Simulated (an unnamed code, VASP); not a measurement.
## Two plane-wave programs on Al

File INCAR:

```
SYSTEM = Al
ALGO     = Fast           ! electronic algorithm
EDIFF    = 1E-7           ! SCF threshold, eV
EDIFFG   = -0.01          ! ionic threshold
ENCUT    = 600            ! plane-wave cutoff, eV
GGA      = PE             ! functional
IBRION   = 2              ! ionic algorithm
ISIF     = 3              ! what is computed and relaxed
ISMEAR   = 0              ! smearing method
LASPH    = .True.         ! aspherical terms in the spheres
LCHARG   = .False.        ! write CHGCAR
LREAL    = .False.        ! projectors in reciprocal space
LWAVE    = .False.        ! write WAVECAR
NELM     = 80             ! most SCF steps
NSW      = 80             ! ionic steps
PREC     = Accurate       ! precision mode
SIGMA    = 0.1            ! smearing width, eV
```

File KPOINTS:

```
k-points
0
Gamma
  14 10 10
  0 0 0
```

POSCAR

```
Al
1.0
    2.8342093374      0.0000000000      0.0094440298
    0.0000000000      4.0059614289      0.0000000000
   -0.0219972504      0.0000000000      4.0047285306
Al
2
Direct
    1.0001822423      0.7500000000      0.7499297063
   -0.0001822423      0.2500000000      0.2500702937
```

Input for the unnamed code:

```yaml
crystal:
  lattice:
    - [2.8342093374, 0.0, 0.0094440298]
    - [0.0, 4.0059614289, 0.0]
    - [-0.0219972504, 0.0, 4.0047285306]
  atoms:
    - { symbol: Al, position: [1.0001822423, 0.75, 0.7499297063] }
    - { symbol: Al, position: [-0.0001822423, 0.25, 0.2500702937] }
basis:
  ecutwfc: 420
kpoints:
  mp_grid: { grid: [14, 10, 10] }
hamiltonian:
  xc: pbe
scf:
  occupations: { method: gaussian, width: 0.1 }
output:
  forces: true
  stress: true
  eigenvalues: true
relax:
  adjacent_minimum: "off"
  f_tol: 0.01
  max_steps: 60
  cell: { stress_tol: 0.1 }
```

Alike in both runs: task relaxation of cell and atoms; functional PBE; k mesh 14 × 10 × 10; occupations gaussian, width 0.1 eV; no spin polarisation.

```csv
,VASP,unnamed code
version,VASP 6.6.1,unnamed code
potentials or method,"VASP PAW PBE potentials, release 64 (Al), cutoff 600 eV","scalar-relativistic, plane waves, PAW"
valence electrons in the cell,6,6
```

|  | VASP | unnamed code | unnamed code less VASP |
| --- | --- | --- | --- |
| gap on the k mesh at the Fermi level, each at its own relaxed structure (eV) | none | none | - |
| relaxed volume (Å³/atom) | 16.52 | 16.53 | +0.015 |
| relaxed length of the cell vector where the two differ most in proportion (Å) | 4.116 | 2.852 | -1.2630 |

A gap of «none» marks a metal or a gap that the smearing closes. One of these differences is far larger than is usual between the two programs; its cause wasn't traced.

Noted on VASP's run: the volume moved by over 15 %.

Run times:

- unnamed code: 142 s of wall time on 1 thread (processor not recorded), started by `dft run input.yaml --threads 1 --pin off --max-ram 1331MiB --backend cpu --events-out ev --progress --plain --runs-dir out`.

Each run was timed once on a host shared with other jobs, which can slow it. The unnamed code's time covers its whole relaxation, of 22 steps. The unnamed code was a development build. These times show the scale of the cost.
